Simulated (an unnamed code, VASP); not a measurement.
# Al6W: VASP beside the unnamed code

```
Al W
1.0
     4.93637    0.00000    0.00000
    -2.46818    4.27502    0.00000
     0.00000    0.00000    6.22940
Al W
6 1
Cartesian
  2.4682 0.0000 0.0000
  -1.2341 2.1375 0.0000
  1.2341 2.1375 0.0000
  0.0000 0.0000 3.1147
  0.0000 0.0000 1.5889
  0.0000 0.0000 4.6405
  0.0000 0.0000 0.0000
```

Alike in both runs: task relaxation of cell and atoms; functional PBE; k mesh 4 × 4 × 3; occupations gaussian, width 0.2 eV; no spin polarisation.

```csv
,VASP,unnamed code
version,VASP 6.6.1,unnamed code
potentials or method,"VASP PAW PBE potentials, release 64 (Al, W_sv)","scalar-relativistic, plane waves, PAW"
plane-wave cutoff (eV),500,420
valence electrons in the cell,32,32
```

|  | VASP | unnamed code | unnamed code less VASP |
| --- | --- | --- | --- |
| relaxed volume (Å³/atom) | 34.13 | 34.18 | +0.044 |
| relaxed length of the cell vector where the two differ most in proportion (Å) | 9.987 | 10.023 | +0.0357 |

The k mesh is coarse, so the values compare programs but aren't converged. Spin-orbit coupling is off throughout. Noted on VASP's run: the volume moved by over 15 %.

Time and hardware:

|  | VASP | unnamed code |
| --- | --- | --- |
| wall time | not given | 24 s |
| run on | 1 core | 1 thread |
| processor | Intel Xeon 8481C | Intel Xeon 6975P-C (Granite Rapids) |
| launch command | `mpirun -np 1 vasp_std > vasp.out` | `dft run input.yaml --threads 1 --pin off --max-ram 2560MiB --backend cpu --events-out ev --progress --plain --runs-dir out` |

Each time is that of a single run on a host shared with other jobs, which can slow it. The unnamed code's time covers its whole relaxation, of 17 steps. The unnamed code was a development build.
